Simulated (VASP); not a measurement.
# TiO2 (I4_1/amd) in VASP: single point with PBE+D3(BJ)

Aim: the single point of TiO2 with PBE+D3(BJ).

All numbers are computed with VASP 6.6.1; they aren't measurements. Logs are shortened: lines on timing, memory, paths and dates and some standing lists are left out, and cuts for length are marked.

**1. The cell of the first run**

Symmetry: I4_1/amd, No. 141, tetragonal system. The conventional cell has a = 3.787 Å, b = 3.787 Å, c = 9.576 Å, α = 90.00°, β = 90.00°, γ = 90.00°. Ti (site symmetry -4m2) has 6 O at 1.94 to 1.99 Å within 2.6 Å. O (site symmetry 2mm) has 3 Ti at 1.94 to 1.99 Å and 2 O at 2.47 Å within 2.6 Å.

**2. Single point, PBE+D3(BJ)**

INCAR reads:

```
SYSTEM = TiO2
  PREC = Accurate
  ENCUT = 600
  EDIFF = 1E-6
  ISMEAR = 0
  SIGMA = 0.02
  LREAL = .False.
  LASPH = .True.
  NELM = 120
  ALGO = Normal
  ISIF = 2
  LWAVE = .False.
  LCHARG = .False.
  GGA = PE
  IVDW = 12
  NBANDS = 33
  GGA_COMPAT = .False.
```

KPOINTS reads:

```
regular mesh
0
Gamma
  10 10 10
  0 0 0
```

POSCAR reads:

```
TiO2
1.0
   -1.8934381702      1.8934381702      4.7879815748
    1.8934381702     -1.8934381702      4.7879815748
    1.8934381702      1.8934381702     -4.7879815748
Ti O
2 4
Direct
    0.0000000000      0.0000000000      0.0000000000
    0.7500000000      0.2500000000      0.5000000000
    0.2080294240      0.2080294240      0.0000000000
    0.9580294240      0.4580294240      0.5000000000
    0.5419705760      0.0419705760      0.5000000000
    0.7919705760      0.7919705760      0.0000000000
```

Potentials or basis: VASP PAW PBE potentials, release 64 (Ti_sv, O).

Command:

```console
cat potpaw_PBE.64/Ti_sv/POTCAR potpaw_PBE.64/O/POTCAR > POTCAR
mpirun -np 1 vasp_std > vasp.out
```

OUTCAR:

```text
SYSTEM = TiO2
   PREC = Accurate
   ENCUT = 600
   EDIFF = 1E-6
   ISMEAR = 0
   LREAL = .False.
   LASPH = .True.
   NELM = 120
   ISIF = 2
   GGA = PE
   IVDW = 12
 IVDW          = 12

 ion  position               nearest neighbor table
   1  0.000  0.000  0.000-   5 1.94   4 1.94   5 1.94   4 1.94   3 1.99   6 1.99
   2  0.750  0.250  0.500-   6 1.94   3 1.94   6 1.94   3 1.94   4 1.99   5 1.99
   3  0.208  0.208  0.000-   2 1.94   2 1.94   1 1.99
   4  0.958  0.458  0.500-   1 1.94   1 1.94   2 1.99
   5  0.542  0.042  0.500-   1 1.94   1 1.94   2 1.99
   6  0.792  0.792  0.000-   2 1.94   2 1.94   1 1.99

  LATTYP: Found a body centered tetragonal cell.
 ALAT       =     3.7868763404
 C/A-ratio  =     2.5287234884

  Lattice vectors:

 A1 = (  -1.8934381702,   1.8934381702,   4.7879815748)
 A2 = (   1.8934381702,  -1.8934381702,   4.7879815748)
 A3 = (   1.8934381702,   1.8934381702,  -4.7879815748)

Analysis of symmetry for initial positions (statically):
=====================================================================
 Subroutine PRICEL returns:
 Original cell was already a primitive cell.

 Routine SETGRP: Setting up the symmetry group for a
 body centered tetragonal supercell.

 Subroutine GETGRP returns: Found 16 space group operations
 (whereof  8 operations were pure point group operations)
 out of a pool of 16 trial point group operations.

The static configuration has the point symmetry D_2d.
 The point group associated with its full space group is D_4h.

Analysis of symmetry for dynamics (positions and initial velocities):
=====================================================================
 Subroutine PRICEL returns:
 Original cell was already a primitive cell.

 Routine SETGRP: Setting up the symmetry group for a
 body centered tetragonal supercell.

 Subroutine GETGRP returns: Found 16 space group operations
 (whereof  8 operations were pure point group operations)
 out of a pool of 16 trial point group operations.

The dynamic configuration has the point symmetry D_2d.
 The point group associated with its full space group is D_4h.

 Subroutine INISYM returns: Found 16 space group operations
 (whereof  8 operations are pure point group operations),
 and found     1 'primitive' translations

----------------------------------------------------------------------------------------

                                     Primitive cell

  volume of cell :      68.6617

  direct lattice vectors                    reciprocal lattice vectors
    -1.893438170  1.893438170  4.787981575     0.000000000  0.264069885  0.104428138
     1.893438170 -1.893438170  4.787981575     0.264069885  0.000000000  0.104428138
     1.893438170  1.893438170 -4.787981575     0.264069885  0.264069885  0.000000000

  length of vectors
     5.485889515  5.485889515  5.485889515     0.283968555  0.283968555  0.373451213

  position of ions in fractional coordinates (direct lattice)
     0.000000000  0.000000000  0.000000000
     0.750000000  0.250000000  0.500000000
     0.208029424  0.208029424  0.000000000
     0.958029424  0.458029424  0.500000000
     0.541970576  0.041970576  0.500000000
     0.791970576  0.791970576  0.000000000

  ion indices of the primitive-cell ions
   primitive index   ion index
                 1           1
                 2           2
                 3           3
                 4           4
                 5           5
                 6           6

----------------------------------------------------------------------------------------

 KPOINTS: regular mesh

Automatic generation of k-mesh.
 Grid dimensions read from file:
 generate k-points for:   10   10   10

 Generating k-lattice:

  Cartesian coordinates                     Fractional coordinates (reciprocal lattice)
     0.000000000  0.026406989  0.010442814     0.100000000  0.000000000  0.000000000
     0.026406989  0.000000000  0.010442814     0.000000000  0.100000000  0.000000000
     0.026406989  0.026406989  0.000000000     0.000000000  0.000000000  0.100000000

  Length of vectors
     0.028396855  0.028396855  0.037345121

  Shift w.r.t. Gamma in fractional coordinates (k-lattice)
     0.000000000  0.000000000  0.000000000

 Subroutine IBZKPT returns following result:
 ===========================================

 Found    102 irreducible k-points:

 Following reciprocal coordinates:
            Coordinates               Weight
  0.000000  0.000000  0.000000      1.000000
  0.100000 -0.000000  0.000000      8.000000
  0.200000 -0.000000  0.000000      8.000000
  0.300000 -0.000000  0.000000      8.000000
  0.400000  0.000000  0.000000      8.000000
  0.500000 -0.000000  0.000000      4.000000
[... 16 lines left out ...]
  0.300000  0.300000  0.000000      8.000000
  0.400000  0.300000  0.000000     16.000000
 [... further k-points ...]
   k-points           NKPTS =    102   k-points in BZ     NKDIM =    102   number of bands    NBANDS=     33
   number of dos      NEDOS =    301   number of ions     NIONS =      6
   total plane-waves  NPLWV = 110592
   dimension x,y,z NGX =    48 NGY =   48 NGZ =   48
   dimension x,y,z NGXF=    96 NGYF=   96 NGZF=   96
   ions per type =               2   4
   NGX,Y,Z   is equivalent  to a cutoff of  14.55, 14.55, 14.55 a.u.
   NGXF,Y,Z  is equivalent  to a cutoff of  29.09, 29.09, 29.09 a.u.
 SYSTEM =  TiO2
   PREC   = accura    normal or accurate (medium, high low for compatibility)
   ISTART =      0    job   : 0-new  1-cont  2-samecut
   ICHARG =      2    charge: 1-file 2-atom 10-const
   ISPIN  =      1    spin polarized calculation?
   LNONCOLLINEAR =      F non collinear calculations
   LSORBIT =      F    spin-orbit coupling
   LASPH  =      T    aspherical Exc in radial PAW
   ENCUT  =  600.0 eV  44.10 Ry    6.64 a.u.  10.96 10.96 10.96*2*pi/ulx,y,z
   NELM   =    120;   NELMIN=  2; NELMDL= -5     # of ELM steps
   EDIFF  = 0.1E-05   stopping-criterion for ELM
   LREAL  =      F    real-space projection
   EDIFFG = 0.1E-04   stopping-criterion for IOM
   NSW    =      0    number of steps for IOM
   IBRION =     -1    ionic relax: 0-MD 1-quasi-New 2-CG
   NFREE  =      0    steps in history (QN), initial steepest desc. (CG)
   ISIF   =      2    stress and relaxation
   ISYM   =      2    0-nonsym 1-usesym 2-fastsym
   POTIM  = 0.5000    time-step for ionic-motion
   TEBEG  =    0.0;   TEEND  =   0.0 temperature during run
   PSTRESS=    0.0 pullay stress
   NELECT =      48.0000    total number of electrons
   NUPDOWN=      -1.0000    fix difference up-down
   EMIN   =  10.00;   EMAX   =-10.00  energy-range for DOS
   EFERMI =   0.00;   METHOD = LEGACY
   ISMEAR =     0;   SIGMA  =   0.02  broadening in eV -4-tet -1-fermi 0-gaus
   EFERMI_NEDOS =   21; number of points for ismear=-14 and -15
   IALGO  =     38    algorithm
   IMIX   =      4    mixing-type and parameters
     AMIX     =   0.40;   BMIX     =  1.00
     AMIX_MAG =   1.60;   BMIX_MAG =  1.00
  volume/ion in A,a.u.               =      11.44        77.23
  Fermi-wavevector in a.u.,A,eV,Ry     =   1.452949  2.745675 28.722722  2.111060
  Thomas-Fermi vector in A             =   2.570272
   LORBIT       =      0    0 simple, 1 ext, 2 COOP (PROOUT), +10 PAW based schemes
   GGA     = PE    functional components
   LHFCALC =     F    Hartree Fock is set to
   AEXX    =    0.0000 exact exchange contribution
   IVDW    =    12    specifies the selected vdW correction
   LEPSILON=     F    determine dielectric tensor
   LRPA    =     F    only Hartree local field effects (RPA)
 non-spin polarized calculation
 Gauss-broadening in eV      SIGMA  =   0.02
  energy-cutoff  :      600.00
  volume of cell :       68.66
 maximum number of plane-waves:      2310
 NGX is ok and might be reduce to    48
   NGX = 21   NGY = 21   NGZ = 21

 number of electron      47.9999998 magnetization

 Free energy of the ion-electron system (eV)
  ---------------------------------------------------
  ext. energy  EPLUGINS =         0.00000000
  ---------------------------------------------------
  free energy    TOTEN  =       -53.85295988 eV

  energy without entropy =      -53.85295988  energy(sigma->0) =      -53.85295988

 E-fermi :   3.4837     XC(G=0): -10.6967

 val. band max:        3.3289037875   @ k =  -0.4000   0.4000   0.0000
 cond. band min:       5.4303471594   @ k =   0.0000   0.0000   0.0000
 fundamental gap:      2.1014433719
 Fermi energy:         3.4836933867

 k-point     1 :       0.0000    0.0000    0.0000
  band No.  band energies     occupation
      1     -53.0922      2.00000
      2     -53.0350      2.00000
      3     -29.5447      2.00000
      4     -29.3133      2.00000
      5     -29.3133      2.00000
      6     -29.2452      2.00000
[... 25 lines left out ...]
     32       8.5415      0.00000
     33       8.5992      0.00000

 k-point     2 :       0.1000   -0.0000    0.0000
  band No.  band energies     occupation
      1     -53.0910      2.00000
      2     -53.0358      2.00000
      3     -29.5420      2.00000
      4     -29.3259      2.00000
      5     -29.3142      2.00000
      6     -29.2504      2.00000
[... 25 lines left out ...]
     32       8.6364      0.00000
     33       8.8920      0.00000

 k-point     3 :       0.2000   -0.0000    0.0000
  band No.  band energies     occupation
      1     -53.0875      2.00000
      2     -53.0382      2.00000
      3     -29.5350      2.00000
      4     -29.3577      2.00000
      5     -29.3164      2.00000
      6     -29.2628      2.00000
[... 25 lines left out ...]
     32       8.9791      0.00000
     33       9.3313      0.00000

 k-point     4 :       0.3000   -0.0000    0.0000
  band No.  band energies     occupation
      1     -53.0826      2.00000
      2     -53.0417      2.00000
      3     -29.5267      2.00000
      4     -29.3960      2.00000
      5     -29.3188      2.00000
      6     -29.2747      2.00000
[... 25 lines left out ...]
     32       9.1895      0.00000
     33       9.6162      0.00000

 k-point     5 :       0.4000    0.0000    0.0000
  band No.  band energies     occupation
      1     -53.0778      2.00000
      2     -53.0454      2.00000
      3     -29.5195      2.00000
      4     -29.4277      2.00000
      5     -29.3206      2.00000
      6     -29.2804      2.00000
[... 604 lines left out ...]
 k-point    22 :      -0.2000    0.2000    0.0000
  band No.  band energies     occupation
      1     -53.0852      2.00000
      2     -53.0389      2.00000
      3     -29.5408      2.00000
      4     -29.3742      2.00000
      5     -29.3347      2.00000
      6     -29.2815      2.00000
[... 25 lines left out ...]
     32       9.7318      0.00000
     33       9.8634      0.00000

 k-point    23 :       0.3000    0.3000    0.0000
  band No.  band energies     occupation
      1     -53.0706      2.00000
      2     -53.0508      2.00000
      3     -29.5011      2.00000
      4     -29.4458      2.00000
      5     -29.3575      2.00000
      6     -29.3127      2.00000
[... 25 lines left out ...]
     32       9.7479      0.00000
     33      10.5516      0.00000

 k-point    24 :       0.4000    0.3000    0.0000
  band No.  band energies     occupation
      1     -53.0670      2.00000
      2     -53.0533      2.00000
      3     -29.5041      2.00000
      4     -29.4666      2.00000
      5     -29.3594      2.00000
      6     -29.3283      2.00000
[... 25 lines left out ...]
     32       9.7564      0.00000
     33      10.6425      0.00000

 [... further k-points ...]

------------------------ aborting loop because EDIFF is reached ----------------------------------------

 Edisp (eV)   -1.34417

 E8    (eV) :    -0.5340

  FORCE on cell =-STRESS in cart. coord.  units (eV):
  Direction    XX          YY          ZZ          XY          YZ          ZX
  --------------------------------------------------------------------------------------
  -------------------------------------------------------------------------------------
  Total       0.19428     0.19428     0.21402     0.00000     0.00000     0.00000
  in kB       4.53345     4.53345     4.99403     0.00000     0.00000     0.00000
  external pressure =        4.69 kB  Pullay stress =        0.00 kB

 VOLUME and BASIS-vectors are now :
 -----------------------------------------------------------------------------
  energy-cutoff  :      600.00
  volume of cell :       68.66
      direct lattice vectors                 reciprocal lattice vectors
    -1.893438170  1.893438170  4.787981575     0.000000000  0.264069885  0.104428138
     1.893438170 -1.893438170  4.787981575     0.264069885  0.000000000  0.104428138
     1.893438170  1.893438170 -4.787981575     0.264069885  0.264069885  0.000000000

 POSITION                                       TOTAL-FORCE (eV/Angst)
 -----------------------------------------------------------------------------------
      0.00000      0.00000      0.00000         0.000000      0.000000     -0.000000
     -0.00000      1.89344      2.39399         0.000000      0.000000      0.000000
      0.00000      0.00000      1.99208        -0.000000      0.000000      0.020828
      0.00000      1.89344      4.38607         0.000000     -0.000000      0.020828
      0.00000      1.89344      0.40191         0.000000     -0.000000     -0.020828
      0.00000      0.00000      7.58388        -0.000000      0.000000     -0.020828
 -----------------------------------------------------------------------------------
    total drift:                                0.000000     -0.000000     -0.000000

  FREE ENERGIE OF THE ION-ELECTRON SYSTEM (eV)
  ---------------------------------------------------
  free  energy   TOTEN  =       -55.1971289386 eV

  energy  without entropy=      -55.1971289386  energy(sigma->0) =      -55.19712894
```

Run time: 14 min. Hardware: 1 thread of Oxide Virtual Turin-like, shared host; peak memory 0.44 GiB.

What came out:

* Free energy: -55.1971 eV
* Pressure: 0.5 GPa
* Largest force: 0.021 eV/Å
* Band gap on the k mesh: 2.10 eV (least direct gap 2.43 eV)
* Dispersion energy per atom: -0.224 eV

Forces in eV/Å, atoms in the order of the input:
```
Ti   0.000  0.000  0.000
Ti   0.000  0.000  0.000
O    0.000  0.000  0.021
O    0.000  0.000  0.021
O    0.000  0.000 -0.021
O    0.000  0.000 -0.021
```

A k mesh can miss the band edges.
